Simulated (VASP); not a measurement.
Input of a VASP 6.6.1 run:

The input INCAR:

```
SYSTEM = Ga2SnO
ALGO = Normal ; EDIFF = 1E-6
ENCUT = 600 ; GGA = PE
GGA_COMPAT = .FALSE. ; ISIF = 2
ISMEAR = 0 ; LASPH = .TRUE.
LCHARG = .FALSE. ; LREAL = .FALSE.
LWAVE = .FALSE. ; NBANDS = 56
NELM = 120 ; PREC = Accurate
SIGMA = 0.15
```

File KPOINTS:

```
k-points
0
G
  3 3 3
  0 0 0
```

Contents of POSCAR:

```
Ga2SnO
1.0
   -3.5606750298      3.5606750298      2.9431215791
    3.5606750298     -3.5606750298      2.9431215791
    3.5606750298      3.5606750298     -2.9431215791
Ga Sn O
4 2 2
Direct
    0.6515657053      0.1515657053      0.8031314105
    0.1515657053      0.3484342947      0.5000000000
    0.3484342947      0.8484342947      0.1968685895
    0.8484342947      0.6515657053      0.5000000000
    0.2500000000      0.2500000000      0.0000000000
    0.7500000000      0.7500000000      0.0000000000
    0.7500000000      0.2500000000      0.5000000000
    0.2500000000      0.7500000000      0.5000000000
```

Potentials or basis: VASP PAW PBE potentials, release 64 (Ga_d, Sn_d, O).

Run with:

```sh
$ cat potpaw_PBE.64/Ga_d/POTCAR potpaw_PBE.64/Sn_d/POTCAR potpaw_PBE.64/O/POTCAR > POTCAR
$ mpirun -np 1 vasp_std > vasp.out
```

Task: Estimate the band gap on the k mesh.

Result: Zero (bands 46 and 47 overlap by 2.01 eV).

Task: Predict the largest force.

Result: 0.023 eV/Å.

Task: Estimate the pressure.

Result: 0.6 GPa.

Forces in eV/Å, atoms in the order of the input:
```
Ga   0.016  0.016  0.000
Ga  -0.016  0.016  0.000
Ga  -0.016 -0.016  0.000
Ga   0.016 -0.016  0.000
Sn   0.000  0.000  0.000
Sn   0.000  0.000  0.000
O    0.000  0.000  0.000
O    0.000  0.000  0.000
```

Caveat: the k points lie up to 0.46 Å⁻¹ apart, too coarse for converged energies and pressures of a metal; spin-orbit coupling is left out, which moves the levels of the heavy elements.

Timing: the PBE single point behind this (8 atoms in its input) took 80 s on one MPI rank of Intel Xeon (Emerald Rapids). The host was shared with other jobs.
